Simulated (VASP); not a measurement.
Wanted: the native input for a VASP 6.6.1 run.

| Quantity | Value |
| --- | --- |
| Task | single point |
| Functional | LDA |
| Potentials or basis | VASP PAW LDA potentials, release 64 (Li_sv, Nb_sv, O_h) |
| Cutoff | 910 eV |
| k mesh | 6 × 6 × 6 |
| Occupations | gaussian, width 0.05 eV |
| Spin | no spin polarisation |
| Dipole correction | no |
| Further INCAR settings | ALGO = Normal; EDIFF = 1e-06; NBANDS = 45 |

The structure of LiNbO3 lies in POSCAR:

```
LiNbO3
1.0
    2.5728411689      1.4854305414      4.6197937252
   -2.5728411689      1.4854305414      4.6197937252
    0.0000000000     -2.9708610829      4.6197937252
Li Nb O
2 2 6
Direct
    0.3545502027      0.3545502027      0.3545502027
    0.6454497973      0.6454497973      0.6454497973
    0.1442820226      0.1442820226      0.1442820226
    0.8557179774      0.8557179774      0.8557179774
    0.5604265991      0.9592889708      0.2182441776
    0.2182441776      0.5604265991      0.9592889708
    0.9592889708      0.2182441776      0.5604265991
    0.4395734009      0.0407110292      0.7817558224
    0.7817558224      0.4395734009      0.0407110292
    0.0407110292      0.7817558224      0.4395734009
```

This cell differs from its parent crystal: atoms displaced along a vibrational mode.

One way to write it, as run:

INCAR

```
  PREC = Accurate
  ENCUT = 910
  EDIFF = 1E-6
  ISMEAR = 0
  SIGMA = 0.05
  LREAL = False
  LASPH = True
  NELM = 120
  ALGO = Normal
  ISIF = 2
  LWAVE = False
  LCHARG = True
  GGA = CA
  LELF = True
  LVHAR = True
  NBANDS = 45
  GGA_COMPAT = False
```

KPOINTS

```
regular mesh
0
Gamma
  6 6 6
```

Potentials or basis: VASP PAW LDA potentials, release 64 (Li_sv, Nb_sv, O_h).

Run with:

```sh
$ cat potpaw_LDA.64/Li_sv/POTCAR potpaw_LDA.64/Nb_sv/POTCAR potpaw_LDA.64/O_h/POTCAR > POTCAR
$ mpirun -np 1 vasp_std > vasp.out
```

Results of the run:

The pressure is 0.0 GPa, the largest force is 0.056 eV/Å and the band gap on the k mesh is 3.95 eV (least direct gap 3.97 eV).

Caveat: the cell differs from its parent crystal (atoms displaced along a vibrational mode); the cutoff is under 1.25 times the usual one of these potentials, so pressure, stress and relaxed cells hold a basis-set (Pulay) error.

Wall time 9 min on 1 thread of Intel(R) Xeon(R) Platinum 8488C (Sapphire Rapids), with other jobs on the host, peak memory 0.53 GiB.
